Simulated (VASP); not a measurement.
Here is a VASP 6.6.1 calculation.

Contents of INCAR:

```
SYSTEM = ScRu3
PREC = Accurate
ENCUT = 600
EDIFF = 1E-6
ISMEAR = -1
SIGMA = 0.1
LREAL = .FALSE.
LASPH = .TRUE.
NELM = 60
ALGO = Normal
ISIF = 3
LWAVE = .FALSE.
LCHARG = .FALSE.
GGA = PE
IVDW = 13
IBRION = 2
NSW = 80
EDIFFG = -0.03
```

KPOINTS

```
Automatic mesh
0
G
  6 6 6
  0 0 0
```

The input POSCAR:

```
ScRu3
1.0
    3.9384400000      0.0000000000      0.0000000000
    0.0000000000      3.9384400000      0.0000000000
    0.0000000000      0.0000000000      3.9384400000
Sc Ru
1 3
Direct
    0.0000000000      0.0000000000      0.0000000000
    0.0000000000      0.5000000000      0.5000000000
    0.5000000000      0.0000000000      0.5000000000
    0.5000000000      0.5000000000      0.0000000000
```

Potentials or basis: VASP PAW PBE potentials, release 64 (Sc_sv, Ru_pv).

The run is started by

```console
$ cat potpaw_PBE.64/Sc_sv/POTCAR potpaw_PBE.64/Ru_pv/POTCAR > POTCAR
$ mpirun -np 1 vasp_std > vasp.out
```

(1) Estimate the band gap on the k mesh.

(2) What does it give for the relaxed cell?

## Answers

(1) zero (an odd number of electrons rules out a gap without spin polarisation).

(2) a = 3.899 Å, b = 3.899 Å, c = 3.899 Å, α = 90.00°, β = 90.00°, γ = 90.00°.

The PBE+D4 cell relaxation behind this (4 atoms in its input) took 64 s on one MPI rank of AMD EPYC 9R45 (Zen 5). The host was shared, so the time is rough.
